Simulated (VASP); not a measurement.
Si (a cell with a defect), 17 atoms in the cell. The cell holds a defect, 17 atoms: a = 7.679 Å, b = 7.679 Å, c = 7.679 Å, α = 60.00°, β = 60.00°, γ = 60.00°. 

| Item | Value |
| --- | --- |
| Program | VASP 6.6.1 |
| Task | single point |
| Functional | PBE |
| Potentials or basis | VASP PAW PBE potentials, release 64 (Si) |
| Cutoff | 400 eV |
| k mesh | 2 × 2 × 2 |
| Occupations | fermi-dirac, width 0.05 eV |
| Spin | no spin polarisation |
| Dipole correction | no |
| Further INCAR settings | ALGO = Normal; EDIFF = 1e-06; NBANDS = 48 |

Potentials or basis: VASP PAW PBE potentials, release 64 (Si).

Run with:

```console
$ cat potpaw_PBE.64/Si/POTCAR > POTCAR
$ mpirun -np 1 vasp_std > vasp.out
```

Hardware: 1 thread of Intel(R) Xeon(R) Processor (Emerald Rapids), on a shared host.

Question: How long does it take, and how much memory?

Answer: It took 2.1 min on 1 thread of Intel(R) Xeon(R) Processor (Emerald Rapids), with other jobs on the host, peak memory 0.34 GiB. Counts: scf iterations 14, k points 8.
